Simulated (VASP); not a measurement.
The system is B3Pd.

```
B Pd
1.0
     3.67454    0.00000    0.00000
    -1.83727    3.18225    0.00000
     0.00000    0.00000    3.56170
B Pd
3 1
Cartesian
  1.6630 0.0000 0.0000
  -0.8315 1.4402 0.0000
  1.0058 1.7420 0.0000
  0.0000 0.0000 0.0000
```

The cell was generated, and may not be a known phase.

| Quantity | Value |
| --- | --- |
| Program | VASP 6.6.1 |
| Task | relaxation of cell and atoms |
| Functional | PBE |
| Potentials or basis | VASP PAW PBE potentials, release 64 (B, Pd) |
| Cutoff | 500 eV |
| k mesh | 6 × 6 × 6 |
| Occupations | gaussian, width 0.2 eV |
| Spin | no spin polarisation |

At the start: pressure 96.3 GPa; volume 10.41 Å³/atom.

Where does the relaxation end?

Over 16 steps the energy falls by 1364.6 meV/atom and the volume is 13.59 Å³/atom (+30.5 %); space group P-62m (No. 189, to 0.1 Å) before, P6/mmm (No. 191, to 0.1 Å).

The path:
| step | energy change (eV) | largest force (eV/Å) | pressure (GPa) | volume (Å³) |
| --- | --- | --- | --- | --- |
| 1 | 0.0000 | 10.1198 | 96.28 | 41.65 |
| 2 | 1.8765 | 0.4972 | -17.70 | 88.56 |
| 3 | 0.2876 | 0.3189 | -20.83 | 78.25 |
| 4 | -1.6912 | 1.3343 | -24.50 | 69.28 |
| 5 | -5.1082 | 1.5158 | -9.62 | 54.54 |
| 6 | -5.1367 | 0.0939 | 20.64 | 47.86 |
| 7 | -5.3739 | 1.0508 | 1.28 | 51.43 |
| 8 | -5.3835 | 0.9068 | 3.95 | 50.83 |
| 9 | -5.3822 | 0.9551 | 3.06 | 51.02 |
| 10 | -5.4118 | 0.0355 | -4.63 | 53.01 |
| 11 | -5.4255 | 0.3437 | -2.05 | 52.27 |
| 12 | -5.4402 | 0.1678 | 1.59 | 51.72 |
| 13 | -5.4422 | 0.0315 | 0.63 | 51.86 |
| 14 | -5.4445 | 0.0354 | 0.54 | 52.11 |
| 15 | -5.4504 | 0.0469 | 0.28 | 52.86 |
| 16 | -5.4584 | 0.0697 | -0.15 | 54.37 |

Final structure:
```
B Pd
1.0
     4.07145    0.00000    0.00000
    -2.03573    3.52598    0.00000
     0.00000    0.00000    3.78725
B Pd
3 1
Cartesian
  2.0330 0.0000 3.7872
  3.0550 1.7606 0.0000
  1.0192 1.7654 0.0000
  0.0000 0.0000 3.7872
```

Caveat: the volume moved by over 15 % at a fixed basis, so the end points are rough; an odd number of electrons without spin polarisation forces a metal; a magnetic or distorted state may lie lower; the relaxation stopped at a loose force limit of 0.08 eV/Å, so its end isn't a converged minimum.

The PBE cell relaxation behind this (4 atoms in its input) took 2.4 min of wall time on one MPI rank of Intel Xeon 8481C. The command was `mpirun -np 1 vasp_std > vasp.out`. The host was shared with other jobs, which can slow a run.
